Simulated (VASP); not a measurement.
# GaAs: single point with PBE

The system is GaAs.

```
Ga As
1.0
     0.00000    2.83308    2.83308
     2.83308    0.00000    2.83308
     2.83308    2.83308    0.00000
Ga As
1 1
Direct
  0.00000 0.00000 0.00000
  0.25000 0.25000 0.25000
```

```yaml
Program: VASP 6.6.1
Task: single point
Functional: PBE
Potentials_or_basis: VASP PAW PBE potentials, release 64 (Ga_d, As)
Cutoff: 500 eV
k_mesh: 6 × 6 × 6
Occupations: gaussian, width 0.01 eV
Spin: no spin polarisation
```

| Item | Value |
| --- | --- |
| Pressure | 2.9 GPa |
| Band gap on the k mesh | 0.47 eV |

Levels at points of the mesh, in eV from the valence-band top:
```
           k point  band 5  band 6  band 7  band 8  band 9  band 10  band 11  band 12  band 13  band 14
(0.00, 0.00, 0.00)  -14.73  -12.68    0.00    0.00    0.00     0.47     3.72     3.72     3.72     7.56
(0.50, 0.00, 0.00)  -14.73  -10.93   -6.61   -1.13   -1.13     0.98     4.63     4.63     7.74    10.35
(0.50, 0.50, 0.00)  -14.72  -10.20   -6.79   -2.66   -2.66     1.47     1.65    10.11    10.11    10.92
```

Wall time 14 s on 1 thread of Intel Xeon 8481C, with other jobs on the host, peak memory 0.17 GiB.

Caveat: semilocal functionals underestimate gaps, and a narrow one can read as zero. PBE gaps usually lie below the measured ones, often by a third to a half.
